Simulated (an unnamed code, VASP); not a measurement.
**Two plane-wave programs on Si**

```
Si
1.0
     2.68367    0.00000    0.00000
    -1.34183    2.32412    0.00000
     0.00000    0.00000    8.90421
Si
4
Direct
  0.00000 0.00000 0.00000
  0.00000 0.00000 0.50000
  0.33333 0.66667 0.25000
  0.66667 0.33333 0.75000
```

Alike in both runs: task single point; functional LDA; k mesh 15 × 15 × 4; occupations fermi-dirac, width 0.1 eV; no spin polarisation.

```csv
,VASP,unnamed code
version,VASP 6.6.1,unnamed code
potentials or method,"VASP PAW LDA potentials, release 64 (Si), cutoff 520 eV","plane waves (420 eV) with PAW, scalar-relativistic"
valence electrons in the cell,16,16
```

|  | VASP | unnamed code | unnamed code less VASP |
| --- | --- | --- | --- |
| pressure (GPa) | 0.0 | -0.1 | -0.07 |
| traceless stress, the component that is largest in VASP (GPa) | 1.69 | 1.68 | -0.012 |

LDA's correlation is that of Perdew and Zunger in VASP and of Perdew and Wang (1992) in the unnamed code.

Run times:

|  | VASP | unnamed code |
| --- | --- | --- |
| wall time | not given | 2.6 s |
| run on | 1 core | 2 threads |
| processor | Intel Xeon Platinum 8559C (Emerald Rapids) | Arm Neoverse V1 |
| launch command | `mpirun -np 1 vasp_std > vasp.out` | not recorded |

Each run was timed once on a shared host, so it is rough. A run may also have computed things that aren't shown. The unnamed code was a development build.
